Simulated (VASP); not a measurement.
Write the native input for VASP 6.6.1 that does the following.

- Task: single point
- Functional: LDA
- Potentials or basis: VASP PAW LDA potentials, release 64 (Ca_sv, S)
- Cutoff: 500 eV
- k mesh: 6 × 6 × 6
- Occupations: gaussian, width 0.01 eV
- Spin: no spin polarisation
- Dipole correction: no
- Further INCAR settings: ALGO = Normal; EDIFF = 1e-06; NBANDS = 15

The structure of CaS (Oldhamite) lies in POSCAR:

```
CaS
1.0
    0.0000000000      2.7822163075      2.7822163075
    2.7822163075      0.0000000000      2.7822163075
    2.7822163075      2.7822163075      0.0000000000
Ca S
1 1
Direct
   -0.0017971284     -0.0017971284     -0.0017971284
    0.5000000000      0.5000000000      0.5000000000
```

This cell differs from its parent crystal: atom 1 moved by [-0.01, -0.01, -0.01] A.

The input as run:

INCAR

```
ALGO = Normal
EDIFF = 1E-6
ENCUT = 500
GGA = CA
GGA_COMPAT = F
ISIF = 2
ISMEAR = 0
LASPH = T
LCHARG = F
LREAL = F
LWAVE = F
NBANDS = 15
NELM = 120
PREC = Accurate
SIGMA = 0.01
```

KPOINTS

```
k-points
0
Gamma
  6 6 6
```

Potentials or basis: VASP PAW LDA potentials, release 64 (Ca_sv, S).

Command:

```console
$ cat potpaw_LDA.64/Ca_sv/POTCAR potpaw_LDA.64/S/POTCAR > POTCAR
$ mpirun -np 1 vasp_std > vasp.out
```

Results of the run:

```
Pressure               : 0.3 GPa
Largest force          : 0.067 eV/Å
Band gap on the k mesh : 1.96 eV, indirect (least direct gap 2.83 eV)
```

Caveat: the cell differs from its parent crystal (atom 1 moved by [-0.01, -0.01, -0.01] A).

It took 45 s on 1 thread of Intel Xeon 8259CL (shared host), peak memory 0.15 GiB.
